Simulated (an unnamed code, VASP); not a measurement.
## WC: VASP beside the unnamed code

```
CELL_PARAMETERS angstrom
2.92173 0.00000 0.00000
-1.46087 2.53030 0.00000
0.00000 0.00000 2.84713
ATOMIC_POSITIONS crystal
W 0.00000 0.00000 0.00000
C 0.66667 0.33333 0.50000
```

Alike in both runs: functional PBE; k mesh 18 × 18 × 14; occupations gaussian, width 0.1 eV; no spin polarisation.

The unnamed code relaxed the structure, and its values are those at the end. VASP's run is a single point on that final structure, the one shown.

```csv
,VASP,unnamed code
version,VASP 6.6.1,unnamed code
potentials or method,"VASP PAW PBE potentials, release 64 (W_sv, C_h)","scalar-relativistic, plane waves, PAW"
plane-wave cutoff (eV),1300,420
valence electrons in the cell,18,18
```

|  | VASP | unnamed code | unnamed code less VASP |
| --- | --- | --- | --- |
| gap on the k mesh at the Fermi level (eV) | none | none | - |
| pressure (GPa) | 1.0 | 0.0 | -0.99 |

A gap of «none» marks a metal or a gap that the smearing closes.

Spin-orbit coupling is off throughout.

How long it took:

- unnamed code: 11 s of wall time on 4 threads of an Intel Xeon Platinum 8259CL (Skylake/Cascade Lake), started by `dft run input.yaml --threads 4 --pin off --max-ram 8192MiB --backend cpu --events-out ev --progress --plain --runs-dir out`.

Each time is that of a single run on a shared host, so it is rough. The unnamed code's time covers its whole relaxation, of 4 steps. The unnamed code was a development build. These times show the scale of the cost.
